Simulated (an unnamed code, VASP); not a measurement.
Two plane-wave programs on Ta2Bi2O

```
Ta Bi O
1.0
     0.00000    0.00000   -5.78498
     0.00000    5.78798    0.00000
     7.41599   -2.89399    0.00000
Ta Bi O
4 4 2
Direct
  0.28031 0.28052 0.00000
  0.71969 0.71948 0.00000
  0.21969 0.78052 0.00000
  0.78031 0.21948 0.00000
  0.50000 0.34283 0.68567
  0.00000 0.84283 0.68567
  0.50000 0.65717 0.31433
  0.00000 0.15717 0.31433
  0.00000 0.50000 0.00000
  0.50000 0.00000 0.00000
```

Alike in both runs: task single point; functional PBE; k mesh 4 × 4 × 4; occupations gaussian, width 0.2 eV; no spin polarisation.

|  | VASP | unnamed code |
| --- | --- | --- |
| version | VASP 6.6.1 | unnamed code |
| potentials or method | VASP PAW PBE potentials, release 64 (Ta_pv, Bi_d, O) | scalar-relativistic, plane waves, PAW |
| plane-wave cutoff (eV) | 520 | 420 |
| valence electrons in the cell | 116 | 124 |

The unnamed code gave:

* gap on the k mesh at the Fermi level (eV): none
* pressure (GPa): 0.0
* traceless stress, the component that is largest in VASP (GPa): -0.48
* rms of the force components (eV/Å): 0.032

Q: What did VASP give for the same quantities?

A: gap on the k mesh at the Fermi level (eV): none; pressure (GPa): 0.1; traceless stress, the component that is largest in VASP (GPa): -0.59; rms of the force components (eV/Å): 0.029.

Atom by atom the forces differ by 0.003 eV/Å (rms over components). A gap of «none» marks a metal or a gap that the smearing closes. VASP's potentials hold 116 valence electrons a cell and the unnamed code's 124, so a difference there can come from the potentials and not from the codes.

Spin-orbit coupling is off throughout.

Run times:

|  | VASP | unnamed code |
| --- | --- | --- |
| wall time | not given | 22 s |
| run on | 1 core | 1 thread |
| processor | Intel Xeon Platinum 8488C (Sapphire Rapids) | Intel Xeon at 2.7 GHz |
| launch command | `mpirun -np 1 vasp_std > vasp.out` | `dft run input.yaml --threads 1 --pin off --max-ram 2560MiB --backend cpu --events-out ev --progress --plain --runs-dir out` |

Each run was timed once on a shared host, so it is rough. A run may also have computed things that aren't shown. The unnamed code was a development build. These times show the scale of the cost.
